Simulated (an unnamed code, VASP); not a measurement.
NaW in VASP and in the unnamed code

```
Na W
1.0
    -5.69642    2.29735    1.44267
     5.69642   -2.29735    1.44267
     5.69642    2.29735   -1.44267
Na W
2 2
Direct
  0.50000 0.50000 0.50000
  0.50000 0.00000 0.00000
  0.00000 0.25000 0.75000
  0.00000 0.75000 0.25000
```

Alike in both runs: functional PBE; k mesh 6 × 6 × 6; occupations gaussian, width 0.1 eV; no spin polarisation.

The unnamed code relaxed the structure, and its values are those at the end. VASP's run is a single point on that final structure, the one shown.

|  | VASP | unnamed code |
| --- | --- | --- |
| version | VASP 6.6.1 | unnamed code |
| potentials or method | VASP PAW PBE potentials, release 64 (Na_pv, W_sv) | scalar-relativistic, plane waves, PAW |
| plane-wave cutoff (eV) | 520 | 420 |
| valence electrons in the cell | 42 | 46 |

VASP gave:

| Property | Result |
| --- | --- |
| gap on the k mesh at the Fermi level (eV) | none |
| pressure (GPa) | 0.2 |

Estimate the unnamed code's values.

gap on the k mesh at the Fermi level (eV): none; pressure (GPa): 0.0.

A gap of «none» marks a metal or a gap that the smearing closes. VASP's potentials hold 42 valence electrons a cell and the unnamed code's 46, so a difference there can come from the potentials and not from the codes.

The k mesh is coarse, so the values compare programs but aren't converged. Neither program's run includes spin-orbit coupling.

Cost of the runs:

- unnamed code: 79 s of wall time on 1 thread of an Intel Xeon 6975P-C (Granite Rapids), started by `dft run input.yaml --threads 1 --pin off --max-ram 2560MiB --backend cpu --events-out ev --progress --plain --runs-dir out`.

Each run was timed once on a shared host, so it is rough. The unnamed code's time covers its whole relaxation, of 30 steps. The unnamed code was a development build. These times show the scale of the cost.
